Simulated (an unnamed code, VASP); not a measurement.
One calculation of Si2GeO6, two programs

Contents of INCAR:

```
SYSTEM = Si2GeO6
PREC = Accurate
ENCUT = 600
EDIFF = 1E-6
ISMEAR = 1
SIGMA = 0.02
LREAL = .FALSE.
LASPH = .TRUE.
NELM = 120
ALGO = Normal
ISIF = 2
LWAVE = .FALSE.
LCHARG = .TRUE.
GGA = PE
LELF = .TRUE.
LVHAR = .TRUE.
NBANDS = 39
GGA_COMPAT = .FALSE.
```

KPOINTS

```
regular mesh
0
G
  6 6 4
  0 0 0
```

File POSCAR:

```
Si2GeO6
1.0
    4.4030259070     -2.4997605571     -0.0006907192
    4.4030259070      2.4997605571     -0.0006907192
   -0.0624892718      0.0000000000      5.5725330274
Si Ge O
2 1 6
Direct
    0.0016846014      0.5333410785      0.3370249500
    0.4666589215      0.9983153986      0.6629750500
    0.5297278606      0.4702721394      0.0000000000
    0.3951657652      0.7411449566      0.7674415891
    0.1490027288      0.2773964515      0.5499947386
    0.2588550434      0.6048342348      0.2325584109
    0.5959711241      0.1187486675      0.8826379124
    0.7226035485      0.8509972712      0.4500052614
    0.8812513325      0.4040288759      0.1173620876
```

Input for the unnamed code:

```yaml
crystal:
  lattice:
    - [4.403025907, -2.4997605571, -0.0006907192]
    - [4.403025907, 2.4997605571, -0.0006907192]
    - [-0.0624892718, 0.0, 5.5725330274]
  atoms:
    - { symbol: Si, position: [0.0016846014, 0.5333410785, 0.33702495] }
    - { symbol: Si, position: [0.4666589215, 0.9983153986, 0.66297505] }
    - { symbol: Ge, position: [0.5297278606, 0.4702721394, 0.0] }
    - { symbol: O, position: [0.3951657652, 0.7411449566, 0.7674415891] }
    - { symbol: O, position: [0.1490027288, 0.2773964515, 0.5499947386] }
    - { symbol: O, position: [0.2588550434, 0.6048342348, 0.2325584109] }
    - { symbol: O, position: [0.5959711241, 0.1187486675, 0.8826379124] }
    - { symbol: O, position: [0.7226035485, 0.8509972712, 0.4500052614] }
    - { symbol: O, position: [0.8812513325, 0.4040288759, 0.1173620876] }
basis:
  ecutwfc: 420
kpoints:
  mp_grid: { grid: [6, 6, 4] }
hamiltonian:
  xc: pbe
scf:
  occupations: { method: cold, width: 0.15 }
output:
  forces: true
  eigenvalues: true
  stress: true
```

Alike in both runs: task single point; functional PBE; k mesh 6 × 6 × 4; no spin polarisation.

```csv
,VASP,unnamed code
version,VASP 6.6.1,unnamed code
potentials or method,"VASP PAW PBE potentials, release 64 (Si, Ge_d, O)","scalar-relativistic, plane waves, PAW"
plane-wave cutoff (eV),600,420
occupations,"methfessel-paxton of order 1, width 0.02 eV","cold, width 0.15 eV"
valence electrons in the cell,58,58
```

VASP gave:

| Item | Value |
| --- | --- |
| gap on the k mesh at the Fermi level (eV) | 4.55 |
| pressure (GPa) | -0.3 |
| rms of the force components (eV/Å) | 0.029 |

**Question.** What did the unnamed code give for the same quantities?

**Answer.** gap on the k mesh at the Fermi level (eV): 4.56; pressure (GPa): 0.0; rms of the force components (eV/Å): 0.002.

Atom by atom the forces differ by 0.030 eV/Å (rms over components).

Time and hardware:

|  | unnamed code | VASP |
| --- | --- | --- |
| wall time | 9.5 s | not given |
| run on | 1 thread | 1 core |
| processor | Intel Xeon 6975P-C (Granite Rapids) | Intel Xeon (Emerald Rapids) |
| launch command | `dft run input.yaml --threads 1 --pin off --max-ram 2560MiB --backend cpu --events-out ev --progress --plain --runs-dir out` | `mpirun -np 1 vasp_std > vasp.out` |

Each run was timed once on a host shared with other jobs, which can slow it. A run may also have computed things that aren't shown. The unnamed code was a development build. These times show the scale of the cost.
